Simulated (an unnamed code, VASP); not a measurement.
**Bi in VASP and in the unnamed code**

```
Bi
1.0
     3.10798    0.00000    0.00000
     0.00000    3.10798    0.00000
     0.00000    0.00000    3.10798
Bi
1
Direct
  0.00000 0.00000 0.00000
```

Alike in both runs: task single point; functional LDA; k mesh 11 × 11 × 11; occupations fermi-dirac, width 0.1 eV; no spin polarisation.

```csv
,VASP,unnamed code
version,VASP 6.6.1,unnamed code
potentials or method,"VASP PAW LDA potentials, release 64 (Bi_d), cutoff 520 eV","plane waves (420 eV) with PAW, scalar-relativistic"
valence electrons in the cell,15,15
```

```tsv
	VASP	unnamed code	unnamed code less VASP
pressure (GPa)	6.2	6.0	-0.16
```

LDA's correlation is that of Perdew and Zunger in VASP and of Perdew and Wang (1992) in the unnamed code.

Neither program's run includes spin-orbit coupling.
